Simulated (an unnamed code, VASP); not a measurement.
**One calculation of MgF2, two programs**

```
CELL_PARAMETERS angstrom
-1.76974 1.76974 2.50638
1.76974 -1.76974 2.50638
1.76974 1.76974 -2.50638
ATOMIC_POSITIONS crystal
Mg 0.23696 0.23696 0.00000
F 0.98199 0.48199 0.50000
F 0.48199 0.98199 0.50000
```

Alike in both runs: functional PBE; k mesh 5 × 5 × 5; occupations gaussian, width 0.15 eV; no spin polarisation.

The unnamed code relaxed the structure, and its values are those at the end. VASP's run is a single point on that final structure, the one shown.

```csv
,VASP,unnamed code
version,VASP 6.6.1,unnamed code
potentials or method,"VASP PAW PBE potentials, release 64 (Mg_sv, F)","scalar-relativistic, plane waves, PAW"
plane-wave cutoff (eV),840,420
valence electrons in the cell,24,24
```

|  | VASP | unnamed code | unnamed code less VASP |
| --- | --- | --- | --- |
| gap on the k mesh at the Fermi level (eV) | 6.20 | 6.21 | +0.011 |
| least direct gap on the mesh (eV) | 6.76 | 6.77 | +0.011 |
| pressure (GPa) | -0.6 | -0.5 | +0.04 |
| rms of the force components (eV/Å) | 0.029 | 0.027 | -0.0017 |

The k mesh is coarse, so the values compare programs but aren't converged.

How long it took:

- unnamed code: 29 s of wall time on 1 thread of an Intel Xeon at 2.5 GHz (Skylake/Cascade Lake), started by `dft run input.yaml --threads 1 --pin off --max-ram 2560MiB --backend cpu --events-out ev --progress --plain --runs-dir out`.

Each time is that of a single run on a host shared with other jobs, which can slow it. The unnamed code's time covers its whole relaxation, of 7 steps. The unnamed code was a development build.
